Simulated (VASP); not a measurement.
Input of a VASP 6.6.1 run:

Contents of INCAR:

```
SYSTEM = MgO
PREC = Accurate ; ENCUT = 600
EDIFF = 1E-7 ; ISMEAR = 0
SIGMA = 0.01 ; LREAL = .False.
LASPH = .True. ; NELM = 120
ALGO = Normal ; ISIF = 3
LWAVE = .False. ; LCHARG = .False.
GGA = CA ; IBRION = 2
NSW = 80 ; EDIFFG = -0.001
PSTRESS = 30.0 ; GGA_COMPAT = .False.
NELMIN = 4
```

Contents of KPOINTS:

```
Automatic mesh
0
Gamma
  6 6 6
  0 0 0
```

Contents of POSCAR:

```
MgO
1.0
    3.4510250561      0.0000000000      0.0000000000
   -1.7255125280      2.9886753677      0.0000000000
    0.0000000000      0.0000000000      4.1376586438
Mg O
2 2
Direct
    0.6666666667      0.3333333333      0.7500000000
    0.3333333333      0.6666666667      0.2500000000
    0.6666666667      0.3333333333      0.2500000000
    0.3333333333      0.6666666667      0.7500000000
```

Potentials or basis: VASP PAW LDA potentials, release 64 (Mg, O).

Run with:

```sh
$ cat potpaw_LDA.64/Mg/POTCAR potpaw_LDA.64/O/POTCAR > POTCAR
$ mpirun -np 1 vasp_std > vasp.out
```

Task: Estimate the band gap on the k mesh.

Result: 3.66 eV.

Task: Predict the space group after relaxing (to 0.1 Å).

Result: P6_3/mmc (No. 194).

Task: Estimate the relaxed cell.

Result: a = 3.411 Å, b = 3.411 Å, c = 4.098 Å, α = 90.00°, β = 90.00°, γ = 120.00°.

Step by step:
```tsv
step	energy change (eV)	largest force (eV/Å)	pressure (GPa)	volume (Å³)
1	0.0000	0.0000	-1.97	42.68
2	0.0207	0.0000	5.58	40.67
3	0.0038	0.0000	3.00	41.30
4	0.0044	0.0000	3.11	41.27
5	0.0036	0.0000	2.95	41.31
6	0.0035	0.0000	2.94	41.31
7	0.0039	0.0000	3.01	41.29
```

Caveat: the cell is relaxed towards a set pressure, so the run minimises the enthalpy, not the energy.

Time and hardware: the LDA cell relaxation behind this (4 atoms in its input) needed 1.8 min (wall time) on one MPI rank of Intel Xeon 8259CL. The host was shared, so the time is rough.
